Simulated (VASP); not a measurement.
# ZrSe3 (P2_1/m) in VASP: single point with LDA

Aim: the single point of ZrSe3 with LDA.

Everything below comes from runs of VASP 6.6.1. Logs are shortened: lines on timing, memory, paths and dates and some standing lists are left out, and cuts for length are marked.

## (1) The cell of the first run

Symmetry: P2_1/m, No. 11, monoclinic system. Conventional cell: a = 5.411 Å, b = 3.749 Å, c = 9.444 Å, α = 90.00°, β = 97.48°, γ = 90.00°. Within 3.6 Å of Zr (site symmetry m) lie 8 Se at 2.72 to 2.87 Å. Se (site symmetry m) has 4 Zr at 2.72 to 2.87 Å and 8 Se at 3.44 to 3.56 Å within 3.6 Å. Se (site symmetry m) has 2 Se at 2.34 to 3.07 Å and 2 Zr at 2.73 Å within 3.1 Å. Within 3.1 Å of Se (site symmetry m) lie 2 Se at 2.34 to 3.07 Å and 2 Zr at 2.74 Å.

## (2) Single point, LDA

Input file INCAR:

```
ALGO = Normal ; EDIFF = 1E-6
ENCUT = 500 ; GGA = CA
GGA_COMPAT = F ; ISIF = 2
ISMEAR = 0 ; LASPH = T
LCHARG = F ; LREAL = F
LWAVE = F ; NBANDS = 40
NELM = 120 ; PREC = Accurate
SIGMA = 0.01
```

Input file KPOINTS:

```
k-points
0
Gamma
  4 6 4
```

Input file POSCAR:

```
ZrSe3
1.0
    5.4109000000      0.0000000000      0.0000000000
    0.0000000000      3.7488000000      0.0000000000
   -1.2294210000      0.0000000000      9.3636350000
Zr Se
2 6
Direct
    0.2850000000      0.2500000000      0.6560000000
    0.7150000000      0.7500000000      0.3440000000
    0.7620000000      0.2500000000      0.5540000000
    0.2380000000      0.7500000000      0.4460000000
    0.4560000000      0.2500000000      0.1740000000
    0.5440000000      0.7500000000      0.8260000000
    0.8880000000      0.2500000000      0.1690000000
    0.1120000000      0.7500000000      0.8310000000
```

Potentials or basis: VASP PAW LDA potentials, release 64 (Zr_sv, Se).

Started as:

```
cat potpaw_LDA.64/Zr_sv/POTCAR potpaw_LDA.64/Se/POTCAR > POTCAR
mpirun -np 1 vasp_std > vasp.out
```

OUTCAR:

```text
EDIFF = 1E-6
   ENCUT = 500
   GGA = CA
   ISIF = 2
   ISMEAR = 0
   LASPH = T
   LREAL = F
   NELM = 120
   PREC = Accurate

 ion  position               nearest neighbor table
   1  0.285  0.250  0.656-   4 2.72   4 2.72   6 2.73   6 2.73   8 2.74   8 2.74   3 2.87   3 2.87

   2  0.715  0.750  0.344-   3 2.72   3 2.72   5 2.73   5 2.73   7 2.74   7 2.74   4 2.87   4 2.87

   3  0.762  0.250  0.554-   2 2.72   2 2.72   1 2.87   1 2.87
   4  0.238  0.750  0.446-   1 2.72   1 2.72   2 2.87   2 2.87
   5  0.456  0.250  0.174-   7 2.34   2 2.73   2 2.73
   6  0.544  0.750  0.826-   8 2.34   1 2.73   1 2.73
   7  0.888  0.250  0.169-   5 2.34   2 2.74   2 2.74
   8  0.112  0.750  0.831-   6 2.34   1 2.74   1 2.74

  LATTYP: Found a simple monoclinic cell.
 ALAT       =     5.4109000000
 B/A-ratio  =     0.6928237447
 C/A-ratio  =     1.7453658396
 COS(beta)  =    -0.1301801141

  Lattice vectors:

 A1 = (   5.4109000000,   0.0000000000,   0.0000000000)
 A2 = (   0.0000000000,   3.7488000000,   0.0000000000)
 A3 = (  -1.2294210000,   0.0000000000,   9.3636350000)

Analysis of symmetry for initial positions (statically):
=====================================================================
 Subroutine PRICEL returns:
 Original cell was already a primitive cell.

 Routine SETGRP: Setting up the symmetry group for a
 simple monoclinic supercell.

 Subroutine GETGRP returns: Found  4 space group operations
 (whereof  2 operations were pure point group operations)
 out of a pool of  4 trial point group operations.

The static configuration has the point symmetry S_2 .
 The point group associated with its full space group is C_2h.

Analysis of symmetry for dynamics (positions and initial velocities):
=====================================================================
 Subroutine PRICEL returns:
 Original cell was already a primitive cell.

 Routine SETGRP: Setting up the symmetry group for a
 simple monoclinic supercell.

 Subroutine GETGRP returns: Found  4 space group operations
 (whereof  2 operations were pure point group operations)
 out of a pool of  4 trial point group operations.

The dynamic configuration has the point symmetry S_2 .
 The point group associated with its full space group is C_2h.

 Subroutine INISYM returns: Found  4 space group operations
 (whereof  2 operations are pure point group operations),
 and found     1 'primitive' translations

----------------------------------------------------------------------------------------

                                     Primitive cell

  volume of cell :     189.9355

  direct lattice vectors                    reciprocal lattice vectors
     5.410900000  0.000000000  0.000000000     0.184812138  0.000000000  0.024265355
     0.000000000  3.748800000  0.000000000     0.000000000  0.266752027  0.000000000
    -1.229421000  0.000000000  9.363635000     0.000000000  0.000000000  0.106796132

  length of vectors
     5.410900000  3.748800000  9.444000022     0.186398321  0.266752027  0.106796132

  position of ions in fractional coordinates (direct lattice)
     0.285000000  0.250000000  0.656000000
     0.715000000  0.750000000  0.344000000
     0.762000000  0.250000000  0.554000000
     0.238000000  0.750000000  0.446000000
     0.456000000  0.250000000  0.174000000
     0.544000000  0.750000000  0.826000000
     0.888000000  0.250000000  0.169000000
     0.112000000  0.750000000  0.831000000

  ion indices of the primitive-cell ions
   primitive index   ion index
                 1           1
                 2           2
                 3           3
                 4           4
                 5           5
                 6           6
                 7           7
                 8           8

----------------------------------------------------------------------------------------

 KPOINTS: k-points

Automatic generation of k-mesh.
 Grid dimensions read from file:
 generate k-points for:    4    6    4

 Generating k-lattice:

  Cartesian coordinates                     Fractional coordinates (reciprocal lattice)
     0.046203035  0.000000000  0.006066339     0.250000000  0.000000000  0.000000000
     0.000000000  0.044458671  0.000000000     0.000000000  0.166666667  0.000000000
     0.000000000  0.000000000  0.026699033     0.000000000  0.000000000  0.250000000

  Length of vectors
     0.046599580  0.044458671  0.026699033

  Shift w.r.t. Gamma in fractional coordinates (k-lattice)
     0.000000000  0.000000000  0.000000000

 Subroutine IBZKPT returns following result:
 ===========================================

 Found     40 irreducible k-points:

 Following reciprocal coordinates:
            Coordinates               Weight
  0.000000  0.000000  0.000000      1.000000
  0.250000  0.000000  0.000000      2.000000
  0.500000  0.000000  0.000000      1.000000
  0.000000  0.166667  0.000000      2.000000
  0.250000  0.166667  0.000000      4.000000
  0.500000  0.166667  0.000000      2.000000
[... 16 lines left out ...]
  0.500000  0.333333  0.250000      4.000000
 -0.250000  0.333333  0.250000      4.000000
 [... further k-points ...]
   k-points           NKPTS =     40   k-points in BZ     NKDIM =     40   number of bands    NBANDS=     40
   number of dos      NEDOS =    301   number of ions     NIONS =      8
   total plane-waves  NPLWV =  78400
   dimension x,y,z NGX =    40 NGY =   28 NGZ =   70
   dimension x,y,z NGXF=    80 NGYF=   56 NGZF=  140
   ions per type =               2   6
   NGX,Y,Z   is equivalent  to a cutoff of  12.29, 12.42, 12.32 a.u.
   NGXF,Y,Z  is equivalent  to a cutoff of  24.58, 24.83, 24.64 a.u.
 SYSTEM =  unknown system
   PREC   = accura    normal or accurate (medium, high low for compatibility)
   ISTART =      0    job   : 0-new  1-cont  2-samecut
   ICHARG =      2    charge: 1-file 2-atom 10-const
   ISPIN  =      1    spin polarized calculation?
   LNONCOLLINEAR =      F non collinear calculations
   LSORBIT =      F    spin-orbit coupling
   LASPH  =      T    aspherical Exc in radial PAW
   ENCUT  =  500.0 eV  36.75 Ry    6.06 a.u.   9.87  6.83 17.22*2*pi/ulx,y,z
   NELM   =    120;   NELMIN=  2; NELMDL= -5     # of ELM steps
   EDIFF  = 0.1E-05   stopping-criterion for ELM
   LREAL  =      F    real-space projection
   EDIFFG = 0.1E-04   stopping-criterion for IOM
   NSW    =      0    number of steps for IOM
   IBRION =     -1    ionic relax: 0-MD 1-quasi-New 2-CG
   NFREE  =      0    steps in history (QN), initial steepest desc. (CG)
   ISIF   =      2    stress and relaxation
   ISYM   =      2    0-nonsym 1-usesym 2-fastsym
   POTIM  = 0.5000    time-step for ionic-motion
   TEBEG  =    0.0;   TEEND  =   0.0 temperature during run
   PSTRESS=    0.0 pullay stress
   NELECT =      60.0000    total number of electrons
   NUPDOWN=      -1.0000    fix difference up-down
   EMIN   =  10.00;   EMAX   =-10.00  energy-range for DOS
   EFERMI =   0.00;   METHOD = LEGACY
   ISMEAR =     0;   SIGMA  =   0.01  broadening in eV -4-tet -1-fermi 0-gaus
   EFERMI_NEDOS =   21; number of points for ismear=-14 and -15
   IALGO  =     38    algorithm
   IMIX   =      4    mixing-type and parameters
     AMIX     =   0.40;   BMIX     =  1.00
     AMIX_MAG =   1.60;   BMIX_MAG =  1.00
  volume/ion in A,a.u.               =      23.74       160.22
  Fermi-wavevector in a.u.,A,eV,Ry     =   1.114953  2.106955 16.913672  1.243120
  Thomas-Fermi vector in A             =   2.251553
   LORBIT       =      0    0 simple, 1 ext, 2 COOP (PROOUT), +10 PAW based schemes
   GGA     = CA    functional components
   LHFCALC =     F    Hartree Fock is set to
   AEXX    =    0.0000 exact exchange contribution
   IVDW    =     0    specifies the selected vdW correction
   LEPSILON=     F    determine dielectric tensor
   LRPA    =     F    only Hartree local field effects (RPA)
 non-spin polarized calculation
 Gauss-broadening in eV      SIGMA  =   0.01
  energy-cutoff  :      500.00
  volume of cell :      189.94
 maximum number of plane-waves:      4848
   NGX = 19   NGY = 13   NGZ = 35

 number of electron      59.9999997 magnetization

 Free energy of the ion-electron system (eV)
  ---------------------------------------------------
  ext. energy  EPLUGINS =         0.00000000
  ---------------------------------------------------
  free energy    TOTEN  =       -52.22638244 eV

  energy without entropy =      -52.22638244  energy(sigma->0) =      -52.22638244

 E-fermi :   4.8355     XC(G=0): -10.0647

 val. band max:        4.7213270852   @ k =   0.0000   0.0000   0.0000
 cond. band min:       5.0158276510   @ k =   0.5000   0.1667   0.0000
 fundamental gap:      0.2945005658
 Fermi energy:         4.8354747604

 k-point     1 :       0.0000    0.0000    0.0000
  band No.  band energies     occupation
      1     -44.0571      2.00000
      2     -44.0553      2.00000
      3     -22.3493      2.00000
      4     -22.3204      2.00000
      5     -22.2423      2.00000
      6     -22.2357      2.00000
[... 32 lines left out ...]
     39       8.2685      0.00000
     40       8.9478      0.00000

 k-point     2 :       0.2500    0.0000    0.0000
  band No.  band energies     occupation
      1     -44.0568      2.00000
      2     -44.0556      2.00000
      3     -22.3457      2.00000
      4     -22.3253      2.00000
      5     -22.2412      2.00000
      6     -22.2366      2.00000
[... 32 lines left out ...]
     39       8.5726      0.00000
     40       8.5827      0.00000

 k-point     3 :       0.5000    0.0000    0.0000
  band No.  band energies     occupation
      1     -44.0562      2.00000
      2     -44.0562      2.00000
      3     -22.3370      2.00000
      4     -22.3353      2.00000
      5     -22.2389      2.00000
      6     -22.2388      2.00000
[... 853 lines left out ...]
  band No.  band energies     occupation
      1     -44.0502      2.00000
      2     -44.0502      2.00000
      3     -22.3660      2.00000
      4     -22.3659      2.00000
      5     -22.3065      2.00000
      6     -22.3055      2.00000
[... 32 lines left out ...]
     39       8.7045      0.00000
     40       8.7768      0.00000

 k-point    24 :      -0.2500    0.3333    0.2500
  band No.  band energies     occupation
      1     -44.0505      2.00000
      2     -44.0499      2.00000
      3     -22.3684      2.00000
      4     -22.3643      2.00000
      5     -22.3116      2.00000
      6     -22.2992      2.00000
[... 32 lines left out ...]
     39       8.6606      0.00000
     40       8.7606      0.00000

 [... further k-points ...]

------------------------ aborting loop because EDIFF is reached ----------------------------------------

  FORCE on cell =-STRESS in cart. coord.  units (eV):
  Direction    XX          YY          ZZ          XY          YZ          ZX
  --------------------------------------------------------------------------------------
  -------------------------------------------------------------------------------------
  Total       -2.2563613     -3.0006997     -2.2876295      0.0000000      0.0000000     -0.0261998
  in kB      -19.0332507    -25.3120231    -19.2970099      0.0000000      0.0000000     -0.2210049
  external PRESSURE =     -21.2140946 kB  Pullay stress =       0.0000000 kB

 VOLUME and BASIS-vectors are now :
 -----------------------------------------------------------------------------
  energy-cutoff  :      500.00
  volume of cell :      189.94
      direct lattice vectors                 reciprocal lattice vectors
     5.410900000  0.000000000  0.000000000     0.184812138  0.000000000  0.024265355
     0.000000000  3.748800000  0.000000000     0.000000000  0.266752027  0.000000000
    -1.229421000  0.000000000  9.363635000     0.000000000  0.000000000  0.106796132

 POSITION                                       TOTAL-FORCE (eV/Angst)
 -----------------------------------------------------------------------------------
      0.73561      0.93720      6.14254         0.008688      0.000000      0.116042
      3.44587      2.81160      3.22109        -0.008688     -0.000000     -0.116042
      3.44201      0.93720      5.18745         0.026757     -0.000000      0.099030
      0.73947      2.81160      4.17618        -0.026757     -0.000000     -0.099030
      2.25345      0.93720      1.62927        -0.163272     -0.000000      0.145735
      1.92803      2.81160      7.73436         0.163272     -0.000000     -0.145735
      4.59711      0.93720      1.58245         0.177319     -0.000000      0.144299
     -0.41563      2.81160      7.78118        -0.177319     -0.000000     -0.144299
 -----------------------------------------------------------------------------------
    total drift:                               -0.000000      0.000000     -0.000000

  FREE ENERGIE OF THE ION-ELECTRON SYSTEM (eV)
  ---------------------------------------------------
  free  energy   TOTEN  =       -52.2263824415 eV

  energy  without entropy=      -52.2263824415  energy(sigma->0) =      -52.22638244
```

It took 6.8 min on 1 thread of Oxide Virtual Turin-like, shared host; peak memory 0.32 GiB.

Results:

```yaml
Free_energy: -52.2264 eV
Pressure: -2.1 GPa
Largest_force: 0.229 eV/Å
Band_gap_on_the_k_mesh: 0.29 eV (least direct gap 0.57 eV)
```

Forces on the atoms (eV/Å):
```
Zr   0.009  0.000  0.116
Zr  -0.009  0.000 -0.116
Se   0.027  0.000  0.099
Se  -0.027  0.000 -0.099
Se  -0.163  0.000  0.146
Se   0.163  0.000 -0.146
Se   0.177  0.000  0.144
Se  -0.177  0.000 -0.144
```

Stress tensor (GPa, compression positive):
```
-1.90  0.00 -0.02
 0.00 -2.53  0.00
-0.02  0.00 -1.93
```

A k mesh can miss the band edges.
